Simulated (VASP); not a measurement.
Crystal: Bi4Te.

```xyz
5
Lattice="-3.4205 3.4205 3.4205 3.4205 -3.4205 3.4205 3.4205 3.4205 -3.4205" Properties=species:S:1:pos:R:3 pbc="T T T"
Bi    1.7103    1.7103   -1.7103
Bi   -1.7103    1.7103    1.7103
Bi    1.7103   -1.7103    1.7103
Bi    1.7103    1.7103    1.7103
Te    0.0000    0.0000    0.0000
```

The cell was generated, and may not be a known phase.

- Program: VASP 6.6.1
- Task: relaxation of cell and atoms
- Functional: PBE
- Potentials or basis: VASP PAW PBE potentials, release 64 (Bi_d, Te)
- Cutoff: 600 eV
- k mesh: 4 × 4 × 4
- Occupations: gaussian, width 0.1 eV
- Spin: no spin polarisation

At the start: pressure 9.9 GPa; volume 32.02 Å³/atom.

Q: Where does the relaxation end?

A: Over 3 steps the energy falls by 150.0 meV/atom and the volume is 37.68 Å³/atom (+17.7 %); space group Im-3m (No. 229, to 0.1 Å) before and after.

The path:
```
step  energy change (eV)  largest force (eV/Å)  pressure (GPa)  volume (Å³)
   1              0.0000                0.0000            9.91       160.08
   2             -0.4754                0.0000           -3.58       210.46
   3             -0.7498                0.0000            0.00       188.39
```

Final structure:
```
CELL_PARAMETERS angstrom
-3.61134 3.61134 3.61134
3.61134 -3.61134 3.61134
3.61134 3.61134 -3.61134
ATOMIC_POSITIONS crystal
Bi 0.00000 0.00000 0.50000
Bi 0.50000 0.00000 0.00000
Bi 0.00000 0.50000 0.00000
Bi 0.50000 0.50000 0.50000
Te 0.00000 0.00000 0.00000
```

Caveat: the volume moved by over 15 % at a fixed basis, so the end points are rough.

Run time: the PBE cell relaxation behind this (5 atoms in its input) took 6.3 min on one MPI rank of virtual AMD Turin. Launch command: `mpirun -np 1 vasp_std > vasp.out`. The host was shared with other jobs.
